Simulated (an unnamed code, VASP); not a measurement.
## Two plane-wave programs on Zn

```
CELL_PARAMETERS angstrom
2.78508 0.00000 0.00000
-1.39254 2.41195 0.00000
0.00000 0.00000 4.51182
ATOMIC_POSITIONS crystal
Zn 0.33333 0.66667 0.25000
Zn 0.66667 0.33333 0.75000
```

Alike in both runs: task relaxation of cell and atoms; functional PBE; k mesh 18 × 18 × 10; occupations fermi-dirac, width 0.08 eV; no spin polarisation.

```csv
,VASP,unnamed code
version,VASP 6.6.1,unnamed code
potentials or method,"VASP PAW PBE potentials, release 64 (Zn)","PAW with the unnamed code's default frozen-core files, scalar-relativistic"
plane-wave cutoff (eV),600,420
valence electrons in the cell,24,24
```

|  | VASP | unnamed code | unnamed code less VASP |
| --- | --- | --- | --- |
| relaxed volume (Å³/atom) | 15.39 | 15.32 | -0.076 |
| relaxed length of the cell vector where the two differ most in proportion (Å) | 2.640 | 2.636 | -0.0046 |

Time and hardware:

|  | VASP | unnamed code |
| --- | --- | --- |
| wall time | not given | 41 s |
| run on | 1 core | 2 threads |
| processor | Intel Xeon 6975P-C (Granite Rapids) | Arm Neoverse V1 |
| launch command | `mpirun -np 1 vasp_std > vasp.out` | `dft run input.yaml --threads 2 --pin off --max-ram 4096MiB --backend cpu --events-out ev --progress --plain --runs-dir out` |

Each run was timed once on a host shared with other jobs, which can slow it. The unnamed code's time covers its whole relaxation, of 14 steps. The unnamed code was a development build.
